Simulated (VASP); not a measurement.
**SrO: single point with PBE**

The system is SrO.

```
CELL_PARAMETERS angstrom
-0.02797 2.59561 2.59561
2.59561 -0.02797 2.59561
2.59561 2.59561 -0.02797
ATOMIC_POSITIONS crystal
Sr 0.00000 0.00000 0.00000
O 0.50000 0.50000 0.50000
```

```json
{"Program": "VASP 6.6.1", "Task": "single point", "Functional": "PBE", "Potentials or basis": "VASP PAW PBE potentials, release 64 (Sr_sv, O)", "Cutoff": "600 eV", "k mesh": "6 × 6 × 6", "Occupations": "gaussian, width 0.01 eV", "Spin": "no spin polarisation", "Dipole correction": "no", "Further INCAR settings": "ALGO = Normal; EDIFF = 1e-06; NBANDS = 15"}
```

The pressure is -0.8 GPa. The band gap on the k mesh is 3.26 eV (least direct gap 3.39 eV).

Stress tensor (GPa, compression positive):
```
-0.75  0.57  0.57
 0.57 -0.75  0.57
 0.57  0.57 -0.75
```

Levels at points of the mesh, in eV from the valence-band top:
```tsv
k point	band 5	band 6	band 7	band 8	band 9	band 10	band 11	band 12
(0.00, 0.00, 0.00)	-14.25	-0.03	-0.03	0.00	3.65	6.02	6.02	6.22
(0.50, 0.00, 0.00)	-13.07	-2.11	-1.10	-1.03	6.32	8.07	8.44	8.65
(0.50, 0.50, 0.00)	-14.56	-0.53	-0.15	-0.12	3.26	7.44	9.85	9.96
(0.50, 0.50, 0.50)	-13.11	-2.11	-1.12	-1.12	6.37	8.10	8.64	8.64
```

It took 33 s on 1 thread of Intel Xeon 8481C, with other jobs on the host, peak memory 0.18 GiB.

A k mesh can miss the band edges.
